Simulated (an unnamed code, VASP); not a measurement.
# Hg in VASP and in the unnamed code

```
CELL_PARAMETERS angstrom
1.68630 0.85763 2.22481
-1.68630 0.85763 2.22481
0.00000 -1.98334 2.34467
ATOMIC_POSITIONS crystal
Hg 0.00000 0.00000 0.00000
```

Alike in both runs: task single point; functional PBE; k mesh 14 × 14 × 14; occupations gaussian, width 0.1 eV; no spin polarisation.

```csv
,VASP,unnamed code
version,VASP 6.6.1,unnamed code
potentials or method,"VASP PAW PBE potentials, release 64 (Hg_sv_GW)","scalar-relativistic, plane waves, PAW"
plane-wave cutoff (eV),550,420
valence electrons in the cell,20,20
```

The unnamed code gave:

```
gap on the k mesh at the Fermi level (eV)                     : none
pressure (GPa)                                                : 10.4
traceless stress, the component that is largest in VASP (GPa) : 1.24
```

**Question.** What did VASP give for the same quantities?

**Answer.** gap on the k mesh at the Fermi level (eV): none; pressure (GPa): 10.1; traceless stress, the component that is largest in VASP (GPa): 1.26.

A gap of «none» marks a metal or a gap that the smearing closes. The functional is the same, so the differences come from potentials, cutoffs and numerics.

Spin-orbit coupling is off throughout.

Cost of the runs:

- unnamed code: 30 s of wall time on 1 thread (processor not recorded), started by `dft run input.yaml --threads 1 --pin off --max-ram 1331MiB --backend cpu --events-out ev --progress --plain --runs-dir out`.

Each time is that of a single run on a host shared with other jobs, which can slow it. A time includes anything else that the run computed. The unnamed code was a development build.
